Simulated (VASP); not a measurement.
# I (Im-3m) in VASP: further runs

I is run at these levels: PBEsol; tasks: single point.

Everything below comes from runs of VASP 6.6.1. Logs are shortened: lines on timing, memory, paths and dates and some standing lists are left out, and cuts for length are marked.

**1. The cell of the first run**

The structure is cubic, space group Im-3m (No. 229). The conventional cell has a = 3.208 Å, b = 3.208 Å, c = 3.208 Å, α = 90.00°, β = 90.00°, γ = 90.00°. Within 3.7 Å of I (site symmetry m-3m) lie 14 I at 2.78 to 3.21 Å.

**2. Single point, PBEsol**

Input file INCAR:

```
SYSTEM = I
PREC = Accurate ; ENCUT = 500
EDIFF = 1E-6 ; ISMEAR = -1
SIGMA = 0.1 ; LREAL = .FALSE.
LASPH = .TRUE. ; NELM = 120
ALGO = Normal ; ISIF = 2
LWAVE = .FALSE. ; LCHARG = .FALSE.
GGA = PS ; NBANDS = 10
GGA_COMPAT = .FALSE.
```

Input file KPOINTS:

```
regular mesh
0
G
  17 17 17
  0 0 0
```

Input file POSCAR:

```
I
1.0
   -1.6038398934      1.6038398934      1.6038398934
    1.6038398934     -1.6038398934      1.6038398934
    1.6038398934      1.6038398934     -1.6038398934
I
1
Direct
    0.0000000000      0.0000000000      0.0000000000
```

Potentials or basis: VASP PAW PBE potentials, release 64 (I).

Launch:

```
$ cat potpaw_PBE.64/I/POTCAR > POTCAR
$ mpirun -np 1 vasp_std > vasp.out
```

OUTCAR:

```text
SYSTEM = I
   PREC = Accurate
   ENCUT = 500
   EDIFF = 1E-6
   ISMEAR = -1
   LREAL = .FALSE.
   LASPH = .TRUE.
   NELM = 120
   ISIF = 2
   GGA = PS

 ion  position               nearest neighbor table
   1  0.000  0.000  0.000-

  LATTYP: Found a body centered cubic cell.
 ALAT       =     3.2076797868

  Lattice vectors:

 A1 = (  -1.6038398934,   1.6038398934,   1.6038398934)
 A2 = (   1.6038398934,  -1.6038398934,   1.6038398934)
 A3 = (   1.6038398934,   1.6038398934,  -1.6038398934)

Analysis of symmetry for initial positions (statically):
=====================================================================
 Subroutine PRICEL returns:
 Original cell was already a primitive cell.

 Routine SETGRP: Setting up the symmetry group for a
 body centered cubic supercell.

 Subroutine GETGRP returns: Found 48 space group operations
 (whereof 48 operations were pure point group operations)
 out of a pool of 48 trial point group operations.

The static configuration has the point symmetry O_h .

Analysis of symmetry for dynamics (positions and initial velocities):
=====================================================================
 Subroutine PRICEL returns:
 Original cell was already a primitive cell.

 Routine SETGRP: Setting up the symmetry group for a
 body centered cubic supercell.

 Subroutine GETGRP returns: Found 48 space group operations
 (whereof 48 operations were pure point group operations)
 out of a pool of 48 trial point group operations.

The dynamic configuration has the point symmetry O_h .

 Subroutine INISYM returns: Found 48 space group operations
 (whereof 48 operations are pure point group operations),
 and found     1 'primitive' translations

----------------------------------------------------------------------------------------

                                     Primitive cell

  volume of cell :      16.5022

  direct lattice vectors                    reciprocal lattice vectors
    -1.603839893  1.603839893  1.603839893     0.000000000  0.311751816  0.311751816
     1.603839893 -1.603839893  1.603839893     0.311751816  0.000000000  0.311751816
     1.603839893  1.603839893 -1.603839893     0.311751816  0.311751816  0.000000000

  length of vectors
     2.777932183  2.777932183  2.777932183     0.440883647  0.440883647  0.440883647

  position of ions in fractional coordinates (direct lattice)
     0.000000000  0.000000000  0.000000000

  ion indices of the primitive-cell ions
   primitive index   ion index
                 1           1

----------------------------------------------------------------------------------------

 KPOINTS: regular mesh

Automatic generation of k-mesh.
 Grid dimensions read from file:
 generate k-points for:   17   17   17

 Generating k-lattice:

  Cartesian coordinates                     Fractional coordinates (reciprocal lattice)
     0.000000000  0.018338342  0.018338342     0.058823529  0.000000000  0.000000000
     0.018338342  0.000000000  0.018338342     0.000000000  0.058823529  0.000000000
     0.018338342  0.018338342  0.000000000     0.000000000  0.000000000  0.058823529

  Length of vectors
     0.025934332  0.025934332  0.025934332

  Shift w.r.t. Gamma in fractional coordinates (k-lattice)
     0.000000000  0.000000000  0.000000000

 Subroutine IBZKPT returns following result:
 ===========================================

 Found    165 irreducible k-points:

 Following reciprocal coordinates:
            Coordinates               Weight
  0.000000  0.000000  0.000000      1.000000
  0.058824  0.000000  0.000000     12.000000
  0.117647  0.000000  0.000000     12.000000
  0.176471  0.000000  0.000000     12.000000
  0.235294  0.000000  0.000000     12.000000
  0.294118  0.000000  0.000000     12.000000
[... 16 lines left out ...]
  0.411765  0.117647  0.000000     48.000000
  0.176471  0.176471  0.000000     24.000000
 [... further k-points ...]
   k-points           NKPTS =    165   k-points in BZ     NKDIM =    165   number of bands    NBANDS=     10
   number of dos      NEDOS =    301   number of ions     NIONS =      1
   total plane-waves  NPLWV =   8000
   dimension x,y,z NGX =    20 NGY =   20 NGZ =   20
   dimension x,y,z NGXF=    40 NGYF=   40 NGZF=   40
   ions per type =               1
   NGX,Y,Z   is equivalent  to a cutoff of  11.97, 11.97, 11.97 a.u.
   NGXF,Y,Z  is equivalent  to a cutoff of  23.94, 23.94, 23.94 a.u.
 SYSTEM =  I
   PREC   = accura    normal or accurate (medium, high low for compatibility)
   ISTART =      0    job   : 0-new  1-cont  2-samecut
   ICHARG =      2    charge: 1-file 2-atom 10-const
   ISPIN  =      1    spin polarized calculation?
   LNONCOLLINEAR =      F non collinear calculations
   LSORBIT =      F    spin-orbit coupling
   LASPH  =      T    aspherical Exc in radial PAW
   ENCUT  =  500.0 eV  36.75 Ry    6.06 a.u.   5.06  5.06  5.06*2*pi/ulx,y,z
   NELM   =    120;   NELMIN=  2; NELMDL= -5     # of ELM steps
   EDIFF  = 0.1E-05   stopping-criterion for ELM
   LREAL  =      F    real-space projection
   EDIFFG = 0.1E-04   stopping-criterion for IOM
   NSW    =      0    number of steps for IOM
   IBRION =     -1    ionic relax: 0-MD 1-quasi-New 2-CG
   NFREE  =      0    steps in history (QN), initial steepest desc. (CG)
   ISIF   =      2    stress and relaxation
   ISYM   =      2    0-nonsym 1-usesym 2-fastsym
   POTIM  = 0.5000    time-step for ionic-motion
   TEBEG  =    0.0;   TEEND  =   0.0 temperature during run
   PSTRESS=    0.0 pullay stress
   NELECT =       7.0000    total number of electrons
   NUPDOWN=      -1.0000    fix difference up-down
   EMIN   =  10.00;   EMAX   =-10.00  energy-range for DOS
   EFERMI =   0.00;   METHOD = LEGACY
   ISMEAR =    -1;   SIGMA  =   0.10  broadening in eV -4-tet -1-fermi 0-gaus
   EFERMI_NEDOS =   21; number of points for ismear=-14 and -15
   IALGO  =     38    algorithm
   IMIX   =      4    mixing-type and parameters
     AMIX     =   0.40;   BMIX     =  1.00
     AMIX_MAG =   1.60;   BMIX_MAG =  1.00
  volume/ion in A,a.u.               =      16.50       111.36
  Fermi-wavevector in a.u.,A,eV,Ry     =   1.230061  2.324477 20.586282  1.513049
  Thomas-Fermi vector in A             =   2.364924
   LORBIT       =      0    0 simple, 1 ext, 2 COOP (PROOUT), +10 PAW based schemes
   GGA     = PS    functional components
   LHFCALC =     F    Hartree Fock is set to
   AEXX    =    0.0000 exact exchange contribution
   IVDW    =     0    specifies the selected vdW correction
   LEPSILON=     F    determine dielectric tensor
   LRPA    =     F    only Hartree local field effects (RPA)
 non-spin polarized calculation
  energy-cutoff  :      500.00
  volume of cell :       16.50
 maximum number of plane-waves:       430
   NGX = 11   NGY = 11   NGZ = 11

 number of electron       7.0000001 magnetization

 Free energy of the ion-electron system (eV)
  ---------------------------------------------------
  ext. energy  EPLUGINS =         0.00000000
  ---------------------------------------------------
  free energy    TOTEN  =         1.80893725 eV

  energy without entropy =        1.82698066  energy(sigma->0) =        1.81795896

 E-fermi :  18.2083     XC(G=0): -12.8574

 val. band max:       18.1835049218   @ k =  -0.2941   0.3529   0.1176
 cond. band min:      18.2292161340   @ k =  -0.2353   0.2353   0.0588
 fundamental gap:      0.0457112122
 Fermi energy:        18.2082852979

 k-point     1 :       0.0000    0.0000    0.0000
  band No.  band energies     occupation
      1      -3.6880      2.00000
      2      22.1531      0.00000
      3      22.1531      0.00000
      4      22.1531      0.00000
      5      28.1577      0.00000
      6      28.1577      0.00000
      7      28.1577      0.00000
      8      28.5810      0.00000
      9      28.5810      0.00000
     10      28.5810      0.00000

 k-point     2 :       0.0588    0.0000    0.0000
  band No.  band energies     occupation
      1      -3.5834      2.00000
      2      21.3001      0.00000
      3      21.7324      0.00000
      4      22.0405      0.00000
      5      27.0627      0.00000
      6      27.1158      0.00000
      7      28.3155      0.00000
      8      28.6888      0.00000
      9      29.1768      0.00000
     10      29.7935      0.00000

 k-point     3 :       0.1176    0.0000    0.0000
  band No.  band energies     occupation
      1      -3.2702      2.00000
      2      19.2742      0.00005
      3      20.7754      0.00000
      4      21.7111      0.00000
      5      25.9705      0.00000
      6      26.0541      0.00000
      7      28.0349      0.00000
      8      29.6508      0.00000
      9      29.9787      0.00000
     10      31.3653      0.00000

 k-point     4 :       0.1765    0.0000    0.0000
  band No.  band energies     occupation
      1      -2.7494      2.00000
      2      16.8188      2.00000
      3      19.6788      0.00000
      4      21.2129      0.00000
      5      25.0984      0.00000
      6      25.1494      0.00000
      7      28.0962      0.00000
      8      30.1248      0.00000
      9      31.6371      0.00000
     10      33.1167      0.00000

 k-point     5 :       0.2353    0.0000    0.0000
  band No.  band energies     occupation
      1      -2.0239      2.00000
      2      14.2958      2.00000
      3      18.6375      0.02698
      4      20.6399      0.00000
      5      24.3955      0.00000
      6      24.4019      0.00000
      7      28.5178      0.00000
      8      30.6467      0.00000
      9      33.4786      0.00000
     10      35.0410      0.00000

 k-point     6 :       0.2941    0.0000    0.0000
  band No.  band energies     occupation
      1      -1.1006      2.00000
      2      11.8555      2.00000
      3      17.7412      1.98144
      4      20.0887      0.00000
      5      23.8085      0.00000
      6      23.8451      0.00000
      7      29.2337      0.00000
      8      31.2481      0.00000
      9      35.4236      0.00000
     10      37.1275      0.00000
[... 183 lines left out ...]
 k-point    21 :       0.2941    0.1176   -0.0000
  band No.  band energies     occupation
      1       0.3004      2.00000
      2       9.7955      2.00000
      3      15.1082      2.00000
      4      18.4663      0.14086
      5      24.1437      0.00000
      6      26.3601      0.00000
      7      28.7445      0.00000
      8      33.8164      0.00000
      9      35.1920      0.00000
     10      36.6930      0.00000

 k-point    22 :       0.3529    0.1176    0.0000
  band No.  band energies     occupation
      1       1.5124      2.00000
      2       7.8334      2.00000
      3      14.6219      2.00000
      4      18.1209      1.41125
      5      23.8687      0.00000
      6      26.2693      0.00000
      7      29.6070      0.00000
      8      33.3553      0.00000
      9      35.9459      0.00000
     10      38.0787      0.00000

 k-point    23 :       0.4118    0.1176    0.0000
  band No.  band energies     occupation
      1       2.5813      2.00000
      2       6.3821      2.00000
      3      14.3791      2.00000
      4      17.9444      1.86663
      5      23.7301      0.00000
      6      26.1924      0.00000
      7      30.6677      0.00000
      8      32.1950      0.00000
      9      36.9141      0.00000
     10      38.1109      0.00000

 k-point    24 :       0.1765    0.1765    0.0000
  band No.  band energies     occupation
      1      -0.8965      2.00000
      2      12.7162      2.00000
      3      15.0944      2.00000
      4      18.8858      0.00228
      5      25.2555      0.00000
      6      26.0539      0.00000
      7      29.4735      0.00000
      8      31.3831      0.00000
      9      34.4081      0.00000
     10      34.9339      0.00000

 [... further k-points ...]

------------------------ aborting loop because EDIFF is reached ----------------------------------------

  FORCE on cell =-STRESS in cart. coord.  units (eV):
  Direction    XX          YY          ZZ          XY          YZ          ZX
  --------------------------------------------------------------------------------------
  -------------------------------------------------------------------------------------
  Total       12.3976234     12.3976234     12.3976234     -0.0000000     -0.0000000      0.0000000
  in kB     1203.6660033   1203.6660033   1203.6660033     -0.0000000     -0.0000000      0.0000000
  external PRESSURE =    1203.6660033 kB  Pullay stress =       0.0000000 kB

 VOLUME and BASIS-vectors are now :
 -----------------------------------------------------------------------------
  energy-cutoff  :      500.00
  volume of cell :       16.50
      direct lattice vectors                 reciprocal lattice vectors
    -1.603839893  1.603839893  1.603839893     0.000000000  0.311751816  0.311751816
     1.603839893 -1.603839893  1.603839893     0.311751816  0.000000000  0.311751816
     1.603839893  1.603839893 -1.603839893     0.311751816  0.311751816  0.000000000

 POSITION                                       TOTAL-FORCE (eV/Angst)
 -----------------------------------------------------------------------------------
      0.00000      0.00000      0.00000         0.000000      0.000000      0.000000
 -----------------------------------------------------------------------------------
    total drift:                                0.000000      0.000000     -0.000000

  FREE ENERGIE OF THE ION-ELECTRON SYSTEM (eV)
  ---------------------------------------------------
  free  energy   TOTEN  =         1.8089372542 eV

  energy  without entropy=        1.8269806611  energy(sigma->0) =        1.81795896
```

It took 13 s on 1 thread of Intel Xeon 8481C, shared host; peak memory 0.14 GiB.

What came out:

* Free energy: 1.8089 eV
* Pressure: 120.4 GPa
* Band gap on the k mesh: zero (an odd number of electrons rules out a gap without spin polarisation)

Caveat: the cell stands under pressure; the PAW data sets were made with another functional, which shifts forces and pressure a little; spin-orbit coupling is left out, which moves the levels of the heavy elements; an odd number of electrons without spin polarisation forces a metal; a magnetic or distorted state may lie lower.

**3. Single point, PBEsol**

Input file INCAR:

```
SYSTEM = I
  ALGO = Normal
  EDIFF = 1E-6
  ENCUT = 500
  GGA = PS
  GGA_COMPAT = .False.
  ISIF = 2
  ISMEAR = -1
  LASPH = .True.
  LCHARG = .True.
  LELF = .True.
  LREAL = .False.
  LVHAR = .True.
  LWAVE = .False.
  NBANDS = 10
  NELM = 120
  PREC = Accurate
  SIGMA = 0.1
```

Input file KPOINTS:

```
k-points
0
Gamma
  17 17 17
  0 0 0
```

Input file POSCAR:

```
I
1.0
   -1.6039193753      1.6039193753      1.6039193753
    1.6039193753     -1.6039193753      1.6039193753
    1.6039193753      1.6039193753     -1.6039193753
I
1
Direct
    0.0000000000      0.0000000000      0.0000000000
```

Potentials or basis: VASP PAW PBE potentials, release 64 (I).

Launch:

```
$ cat potpaw_PBE.64/I/POTCAR > POTCAR
$ mpirun -np 1 vasp_std > vasp.out
```

It took 13 s on 1 thread of Intel Xeon 8481C, shared host; peak memory 0.14 GiB.

The run converged. Its results:

| Property | Result |
| --- | --- |
| Free energy | 1.8071 eV |
| Pressure | 120.3 GPa |
| Band gap on the k mesh | zero (an odd number of electrons rules out a gap without spin polarisation) |

Levels at points of the mesh, in eV from the Fermi level:
```tsv
k point	band 2	band 3	band 4	band 5	band 6	band 7
(0.00, 0.00, 0.00)	3.94	3.94	3.94	9.95	9.95	9.95
```

Caveat: the cell stands under pressure; the PAW data sets were made with another functional, which shifts forces and pressure a little; spin-orbit coupling is left out, which moves the levels of the heavy elements; an odd number of electrons without spin polarisation forces a metal; a magnetic or distorted state may lie lower.

The gap in the log of VASP goes by the Fermi energy; the results here count the filled bands.